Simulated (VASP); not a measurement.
# MgO in VASP: single point with LDA

Aim: the single point of MgO with LDA.

Everything below comes from runs of VASP 6.6.1. Logs are shortened: lines on timing, memory, paths and dates and some standing lists are left out, and cuts for length are marked.

## (1) The cell of the first run

The cell holds a slab with vacuum, 2 atoms: a = 3.245 Å, b = 3.245 Å, c = 28.000 Å, α = 90.00°, β = 90.00°, γ = 120.00°.

## (2) Single point, LDA

INCAR

```
SYSTEM = MgO
ALGO = Normal ; DIPOL = 0.5 0.5 0.500
EDIFF = 1E-6 ; ENCUT = 520
GGA_COMPAT = .False. ; IDIPOL = 3
ISIF = 2 ; ISMEAR = 0
LASPH = .True. ; LCHARG = .False.
LDIPOL = .True. ; LREAL = .False.
LWAVE = .False. ; NBANDS = 11
NELM = 120 ; NELMDL = -8
PREC = Accurate ; SIGMA = 0.02
```

KPOINTS

```
k-points
0
Gamma
  9 9 1
  0 0 0
```

POSCAR

```
MgO
1.0
    3.2446627733      0.0000000000      0.0000000000
   -1.6223313867      2.8099603884      0.0000000000
    0.0000000000      0.0000000000     28.0000000000
Mg O
1 1
Direct
    0.3333333333      0.6666666667      0.5000000487
    0.6666666667      0.3333333333      0.4999999513
```

Potentials or basis: VASP PAW LDA potentials, release 64 (Mg, O).

Command:

```bash
$ cat potpaw_LDA.64/Mg/POTCAR potpaw_LDA.64/O/POTCAR > POTCAR
$ mpirun -np 1 vasp_std > vasp.out
```

OUTCAR:

```text
SYSTEM = MgO
   EDIFF = 1E-6
   ENCUT = 520
   ISIF = 2
   ISMEAR = 0
   LASPH = .True.
   LREAL = .False.
   NELM = 120
   NELMDL = -8
   PREC = Accurate

 ion  position               nearest neighbor table
   1  0.333  0.667  0.500-   2 1.87   2 1.87   2 1.87
   2  0.667  0.333  0.500-   1 1.87   1 1.87   1 1.87

  LATTYP: Found a hexagonal cell.
 ALAT       =     3.2446627733
 C/A-ratio  =     8.6295562764

  Lattice vectors:

 A1 = (   3.2446627733,   0.0000000000,   0.0000000000)
 A2 = (  -1.6223313867,   2.8099603884,   0.0000000000)
 A3 = (   0.0000000000,   0.0000000000,  28.0000000000)

Analysis of symmetry for initial positions (statically):
=====================================================================
 Subroutine PRICEL returns:
 Original cell was already a primitive cell.

 Routine SETGRP: Setting up the symmetry group for a
 hexagonal supercell.

 Subroutine GETGRP returns: Found 12 space group operations
 (whereof 12 operations were pure point group operations)
 out of a pool of 24 trial point group operations.

The static configuration has the point symmetry D_3h.

Analysis of symmetry for dynamics (positions and initial velocities):
=====================================================================
 Subroutine PRICEL returns:
 Original cell was already a primitive cell.

 Routine SETGRP: Setting up the symmetry group for a
 hexagonal supercell.

 Subroutine GETGRP returns: Found 12 space group operations
 (whereof 12 operations were pure point group operations)
 out of a pool of 24 trial point group operations.

The dynamic configuration has the point symmetry D_3h.

 Subroutine INISYM returns: Found 12 space group operations
 (whereof 12 operations are pure point group operations),
 and found     1 'primitive' translations

----------------------------------------------------------------------------------------

                                     Primitive cell

  volume of cell :     255.2865

  direct lattice vectors                    reciprocal lattice vectors
     3.244662773  0.000000000  0.000000000     0.308198438  0.177938451  0.000000000
    -1.622331387  2.809960388  0.000000000     0.000000000  0.355876903  0.000000000
     0.000000000  0.000000000 28.000000000     0.000000000  0.000000000  0.035714286

  length of vectors
     3.244662773  3.244662773 28.000000000     0.355876903  0.355876903  0.035714286

  position of ions in fractional coordinates (direct lattice)
     0.333333333  0.666666667  0.500000049
     0.666666667  0.333333333  0.499999951

  ion indices of the primitive-cell ions
   primitive index   ion index
                 1           1
                 2           2

----------------------------------------------------------------------------------------

 KPOINTS: k-points

Automatic generation of k-mesh.
 Grid dimensions read from file:
 generate k-points for:    9    9    1

 Generating k-lattice:

  Cartesian coordinates                     Fractional coordinates (reciprocal lattice)
     0.034244271  0.019770939  0.000000000     0.111111111 -0.000000000  0.000000000
     0.000000000  0.039541878  0.000000000     0.000000000  0.111111111  0.000000000
     0.000000000  0.000000000  0.035714286     0.000000000  0.000000000  1.000000000

  Length of vectors
     0.039541878  0.039541878  0.035714286

  Shift w.r.t. Gamma in fractional coordinates (k-lattice)
     0.000000000  0.000000000  0.000000000

 Subroutine IBZKPT returns following result:
 ===========================================

 Found     12 irreducible k-points:

 Following reciprocal coordinates:
            Coordinates               Weight
  0.000000  0.000000  0.000000      1.000000
  0.111111  0.000000  0.000000      6.000000
  0.222222  0.000000  0.000000      6.000000
  0.333333  0.000000  0.000000      6.000000
  0.444444  0.000000  0.000000      6.000000
  0.111111  0.111111  0.000000      6.000000
  0.222222  0.111111  0.000000     12.000000
  0.333333  0.111111  0.000000     12.000000
  0.444444  0.111111  0.000000      6.000000
  0.222222  0.222222  0.000000      6.000000
  0.333333  0.222222  0.000000     12.000000
  0.333333  0.333333  0.000000      2.000000
   k-points           NKPTS =     12   k-points in BZ     NKDIM =     12   number of bands    NBANDS=     11
   number of dos      NEDOS =    301   number of ions     NIONS =      2
   total plane-waves  NPLWV = 120960
   dimension x,y,z NGX =    24 NGY =   24 NGZ =  210
   dimension x,y,z NGXF=    48 NGYF=   48 NGZF=  420
   ions per type =               1   1
   NGX,Y,Z   is equivalent  to a cutoff of  12.30, 12.30, 12.47 a.u.
   NGXF,Y,Z  is equivalent  to a cutoff of  24.59, 24.59, 24.94 a.u.
 SYSTEM =  MgO
   PREC   = accura    normal or accurate (medium, high low for compatibility)
   ISTART =      0    job   : 0-new  1-cont  2-samecut
   ICHARG =      2    charge: 1-file 2-atom 10-const
   ISPIN  =      1    spin polarized calculation?
   LNONCOLLINEAR =      F non collinear calculations
   LSORBIT =      F    spin-orbit coupling
   LASPH  =      T    aspherical Exc in radial PAW
   ENCUT  =  520.0 eV  38.22 Ry    6.18 a.u.   6.03  6.03 52.06*2*pi/ulx,y,z
   NELM   =    120;   NELMIN=  2; NELMDL= -8     # of ELM steps
   EDIFF  = 0.1E-05   stopping-criterion for ELM
   LREAL  =      F    real-space projection
   EDIFFG = 0.1E-04   stopping-criterion for IOM
   NSW    =      0    number of steps for IOM
   IBRION =     -1    ionic relax: 0-MD 1-quasi-New 2-CG
   NFREE  =      0    steps in history (QN), initial steepest desc. (CG)
   ISIF   =      2    stress and relaxation
   ISYM   =      2    0-nonsym 1-usesym 2-fastsym
   POTIM  = 0.5000    time-step for ionic-motion
   TEBEG  =    0.0;   TEEND  =   0.0 temperature during run
   PSTRESS=    0.0 pullay stress
   NELECT =       8.0000    total number of electrons
   NUPDOWN=      -1.0000    fix difference up-down
   EMIN   =  10.00;   EMAX   =-10.00  energy-range for DOS
   EFERMI =   0.00;   METHOD = LEGACY
   ISMEAR =     0;   SIGMA  =   0.02  broadening in eV -4-tet -1-fermi 0-gaus
   EFERMI_NEDOS =   21; number of points for ismear=-14 and -15
   IALGO  =     38    algorithm
   IMIX   =      4    mixing-type and parameters
     AMIX     =   0.40;   BMIX     =  1.00
     AMIX_MAG =   1.60;   BMIX_MAG =  1.00
  volume/ion in A,a.u.               =     127.64       861.38
  Fermi-wavevector in a.u.,A,eV,Ry     =   0.516134  0.975351  3.624511  0.266394
  Thomas-Fermi vector in A             =   1.531916
   LORBIT       =      0    0 simple, 1 ext, 2 COOP (PROOUT), +10 PAW based schemes
   GGA     = CA    functional components
   LHFCALC =     F    Hartree Fock is set to
   AEXX    =    0.0000 exact exchange contribution
   IVDW    =     0    specifies the selected vdW correction
   LEPSILON=     F    determine dielectric tensor
   LRPA    =     F    only Hartree local field effects (RPA)
 non-spin polarized calculation
 Gauss-broadening in eV      SIGMA  =   0.02
  energy-cutoff  :      520.00
  volume of cell :      255.29
 maximum number of plane-waves:      6942
   NGX = 13   NGY = 13   NGZ =105

 dipolmoment           0.000000      0.000000     -0.000000 electrons x Angstroem

 number of electron       8.0000003 magnetization

 dipolmoment           0.000000      0.000000      0.000005 electrons x Angstroem

 Free energy of the ion-electron system (eV)
  ---------------------------------------------------
  ext. energy  EPLUGINS =         0.00000000
  ---------------------------------------------------
  free energy    TOTEN  =       -12.04735812 eV

  energy without entropy =      -12.04735812  energy(sigma->0) =      -12.04735812

 E-fermi :  -5.2497     XC(G=0):  -1.4207

 val. band max:       -5.3471694901   @ k =   0.3333   0.3333   0.0000
 cond. band min:      -1.8304209800   @ k =   0.0000   0.0000   0.0000
 fundamental gap:      3.5167485102
 Fermi energy:        -5.2496529830

 k-point     1 :       0.0000    0.0000    0.0000
  band No.  band energies     occupation
      1     -20.4378      2.00000
      2      -6.3744      2.00000
      3      -5.6582      2.00000
      4      -5.6582      2.00000
      5      -1.8304      0.00000
      6       0.0068      0.00000
      7       0.6013      0.00000
      8       0.9200      0.00000
      9       0.9942      0.00000
     10       1.7807      0.00000
     11       1.8775      0.00000

 k-point     2 :       0.1111    0.0000    0.0000
  band No.  band energies     occupation
      1     -20.3842      2.00000
      2      -6.2799      2.00000
      3      -5.9979      2.00000
      4      -5.6857      2.00000
      5      -1.4523      0.00000
      6       0.1807      0.00000
      7       0.8394      0.00000
      8       1.1443      0.00000
      9       1.2441      0.00000
     10       1.9915      0.00000
     11       2.1326      0.00000

 k-point     3 :       0.2222    0.0000    0.0000
  band No.  band energies     occupation
      1     -20.2454      2.00000
      2      -6.6961      2.00000
      3      -6.0277      2.00000
      4      -5.7537      2.00000
      5      -0.5468      0.00000
      6       0.6748      0.00000
      7       1.5496      0.00000
      8       1.8184      0.00000
      9       1.9741      0.00000
     10       2.6238      0.00000
     11       2.8714      0.00000

 k-point     4 :       0.3333    0.0000    0.0000
  band No.  band energies     occupation
      1     -20.0816      2.00000
      2      -7.3406      2.00000
      3      -5.8288      2.00000
      4      -5.7149      2.00000
      5       0.6672      0.00000
      6       1.4015      0.00000
      7       2.7257      0.00000
      8       2.9434      0.00000
      9       3.1482      0.00000
     10       3.6704      0.00000
     11       4.0249      0.00000

 k-point     5 :       0.4444    0.0000    0.0000
  band No.  band energies     occupation
      1     -19.9711      2.00000
      2      -7.7118      2.00000
      3      -5.8765      2.00000
      4      -5.4927      2.00000
      5       2.0904      0.00000
      6       2.1431      0.00000
      7       3.7176      0.00000
      8       4.3680      0.00000
      9       4.3724      0.00000
     10       4.7608      0.00000
     11       4.7974      0.00000

 k-point     6 :       0.1111    0.1111    0.0000
  band No.  band energies     occupation
      1     -20.2879      2.00000
      2      -6.4774      2.00000
      3      -6.1062      2.00000
      4      -5.7632      2.00000
      5      -0.8206      0.00000
      6       0.5154      0.00000
      7       1.3135      0.00000
      8       1.5936      0.00000
      9       1.7341      0.00000
     10       2.4134      0.00000
     11       2.6302      0.00000

 k-point     7 :       0.2222    0.1111    0.0000
  band No.  band energies     occupation
      1     -20.1362      2.00000
      2      -7.0665      2.00000
      3      -5.9044      2.00000
      4      -5.8217      2.00000
      5       0.2265      0.00000
      6       1.1332      0.00000
      7       2.2568      0.00000
      8       2.4950      0.00000
      9       2.6880      0.00000
     10       3.2587      0.00000
     11       3.5849      0.00000

 k-point     8 :       0.3333    0.1111    0.0000
  band No.  band energies     occupation
      1     -19.9983      2.00000
      2      -7.5085      2.00000
      3      -6.0315      2.00000
      4      -5.5499      2.00000
      5       1.5603      0.00000
      6       1.9245      0.00000
      7       3.6631      0.00000
      8       3.8393      0.00000
      9       4.0574      0.00000
     10       4.4822      0.00000
     11       4.5422      0.00000

 k-point     9 :       0.4444    0.1111    0.0000
  band No.  band energies     occupation
      1     -19.9426      2.00000
      2      -7.6699      2.00000
      3      -6.0819      2.00000
      4      -5.4361      2.00000
      5       2.4561      0.00000
      6       2.9022      0.00000
      7       3.2730      0.00000
      8       4.5377      0.00000
      9       5.4772      0.00000
     10       5.5435      0.00000
     11       5.6821      0.00000

 k-point    10 :       0.2222    0.2222    0.0000
  band No.  band energies     occupation
      1     -20.0095      2.00000
      2      -7.3234      2.00000
      3      -6.2232      2.00000
      4      -5.5743      2.00000
      5       1.3928      0.00000
      6       1.8464      0.00000
      7       3.4316      0.00000
      8       3.6272      0.00000
      9       3.8540      0.00000
     10       4.3256      0.00000
     11       4.6926      0.00000

 k-point    11 :       0.3333    0.2222    0.0000
  band No.  band energies     occupation
      1     -19.9253      2.00000
      2      -7.4098      2.00000
      3      -6.5028      2.00000
      4      -5.4045      2.00000
      5       2.7037      0.00000
      6       2.8145      0.00000
      7       4.1792      0.00000
      8       4.8446      0.00000
      9       5.0656      0.00000
     10       5.2884      0.00000
     11       5.4221      0.00000

 k-point    12 :       0.3333    0.3333    0.0000
  band No.  band energies     occupation
      1     -19.8966      2.00000
      2      -7.1015      2.00000
      3      -6.9664      2.00000
      4      -5.3472      2.00000
      5       3.4551      0.00000
      6       3.8901      0.00000
      7       3.9376      0.00000
      8       4.2307      0.00000
      9       5.4975      0.00000
     10       6.2691      0.00000
     11       6.8831      0.00000

------------------------ aborting loop because EDIFF is reached ----------------------------------------

 vacuum level on the upper side and lower side of the slab       (xc-potential included)        -0.009        -0.009

  FORCE on cell =-STRESS in cart. coord.  units (eV):
  Direction    XX          YY          ZZ          XY          YZ          ZX
  --------------------------------------------------------------------------------------
  -------------------------------------------------------------------------------------
  Total        0.0139577      0.0139577     -0.0207437     -0.0000000     -0.0000000     -0.0000000
  in kB        0.0875986      0.0875986     -0.1301877     -0.0000000     -0.0000000     -0.0000000
  external PRESSURE =       0.0150032 kB  Pullay stress =       0.0000000 kB

 VOLUME and BASIS-vectors are now :
 -----------------------------------------------------------------------------
  energy-cutoff  :      520.00
  volume of cell :      255.29
      direct lattice vectors                 reciprocal lattice vectors
     3.244662773  0.000000000  0.000000000     0.308198438  0.177938451  0.000000000
    -1.622331387  2.809960388  0.000000000     0.000000000  0.355876903  0.000000000
     0.000000000  0.000000000 28.000000000     0.000000000  0.000000000  0.035714286

 POSITION                                       TOTAL-FORCE (eV/Angst)
 -----------------------------------------------------------------------------------
     -0.00000      1.87331     14.00000        -0.000000      0.000000      0.000000
      1.62233      0.93665     14.00000         0.000000     -0.000000      0.000000
 -----------------------------------------------------------------------------------
    total drift:                               -0.000000      0.000000      0.001947

  FREE ENERGIE OF THE ION-ELECTRON SYSTEM (eV)
  ---------------------------------------------------
  free  energy   TOTEN  =       -12.0473581194 eV

  energy  without entropy=      -12.0473581194  energy(sigma->0) =      -12.04735812

 vacuum level on the upper side and lower side of the slab         0.600         0.599
```

Run time: 42 s. Hardware: 1 thread of Intel Xeon 8481C, shared host; peak memory 0.27 GiB.

What came out:

- Free energy: -12.0474 eV
- Band gap on the k mesh: 3.52 eV (least direct gap 3.83 eV)
